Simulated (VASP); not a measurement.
Write the native input for VASP 6.6.1 that does the following.

| Item | Value |
| --- | --- |
| Task | single point |
| Functional | PBE |
| Potentials or basis | VASP PAW PBE potentials, release 64 (Sn_d, Te) |
| Cutoff | 500 eV |
| k mesh | 6 × 6 × 6 |
| Occupations | fermi-dirac, width 0.02 eV |
| Spin | no spin polarisation |
| Dipole correction | no |
| Further INCAR settings | ALGO = Normal; EDIFF = 1e-06; NBANDS = 17 |

The structure of SnTe lies in POSCAR:

```
SnTe
1.0
    0.0000000000      3.1893545765      3.1893545765
    3.1893545765      0.0000000000      3.1893545765
    3.1893545765      3.1893545765      0.0000000000
Sn Te
1 1
Direct
    0.0000000000      0.0000000000      0.0000000000
    0.5000000000      0.5000000000      0.5000000000
```

These files were run (other wordings do the same):

INCAR

```
PREC     = Accurate       # precision mode
ENCUT    = 500            # plane-wave cutoff, eV
EDIFF    = 1E-6           # SCF threshold, eV
ISMEAR   = -1             # smearing method
SIGMA    = 0.02           # smearing width, eV
LREAL    = F              # projectors in reciprocal space
LASPH    = T              # aspherical terms in the spheres
NELM     = 120            # most SCF steps
ALGO     = Normal         # electronic algorithm
ISIF     = 2              # what is computed and relaxed
LWAVE    = F              # write WAVECAR
LCHARG   = F              # write CHGCAR
GGA      = PE             # functional
NBANDS   = 17             # bands
GGA_COMPAT= F
```

KPOINTS

```
regular mesh
0
Gamma
  6 6 6
```

Potentials or basis: VASP PAW PBE potentials, release 64 (Sn_d, Te).

The run is started by

```bash
$ cat potpaw_PBE.64/Sn_d/POTCAR potpaw_PBE.64/Te/POTCAR > POTCAR
$ mpirun -np 1 vasp_std > vasp.out
```

Results of the run:

| Item | Value |
| --- | --- |
| Pressure | 0.6 GPa |
| Band gap on the k mesh | 0.01 eV |

Caveat: semilocal functionals underestimate gaps, and a narrow one can read as zero; spin-orbit coupling is left out, which moves the levels of the heavy elements.

It took 14 s on 1 thread of Intel Xeon 8481C, on a shared host, peak memory 0.2 GiB.
